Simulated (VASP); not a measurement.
Here is a VASP 6.6.1 calculation.

The input INCAR:

```
SYSTEM = MgO2
PREC = Accurate ; ENCUT = 750
EDIFF = 1E-6 ; ISMEAR = 0
SIGMA = 0.02 ; LREAL = .FALSE.
LASPH = .TRUE. ; NELM = 120
ALGO = Normal ; ISIF = 2
LWAVE = .FALSE. ; LCHARG = .FALSE.
GGA = PE ; NBANDS = 31
GGA_COMPAT = .FALSE.
```

The input KPOINTS:

```
regular mesh
0
G
  8 8 8
  0 0 0
```

Contents of POSCAR:

```
MgO2
1.0
   -2.1954481620      2.1954481620      2.6980514580
    2.1954481620     -2.1954481620      2.6980514580
    2.1954481620      2.1954481620     -2.6980514580
Mg O
2 4
Direct
    0.2500000000      0.2500000000      0.0000000000
    0.7500000000      0.7500000000      0.0000000000
    0.1201985330      0.6201985330      0.7403970659
    0.6201985330      0.8798014670      0.5000000000
    0.8798014670      0.3798014670      0.2596029341
    0.3798014670      0.1201985330      0.5000000000
```

Potentials or basis: VASP PAW PBE potentials, release 64 (Mg_sv, O).

Command:

```bash
$ cat potpaw_PBE.64/Mg_sv/POTCAR potpaw_PBE.64/O/POTCAR > POTCAR
$ mpirun -np 1 vasp_std > vasp.out
```

Problem. What does it give for the largest force?

Solution. 0.118 eV/Å.

Problem. Predict the band gap on the k mesh.

Solution. 2.78 eV (least direct gap 3.65 eV).

Problem. Estimate the pressure.

Solution. 4.3 GPa.

Forces in eV/Å, atoms in the order of the input:
```
Mg   0.000  0.000  0.000
Mg   0.000  0.000  0.000
O    0.083  0.083  0.000
O   -0.083  0.083  0.000
O   -0.083 -0.083  0.000
O    0.083 -0.083  0.000
```

Caveat: the cell stands under pressure. A k mesh can miss the band edges.

Cost: the PBE single point behind this (6 atoms in its input) took 4.9 min of wall time on one MPI rank of AMD EPYC 7571. The host was shared, so the time is rough.
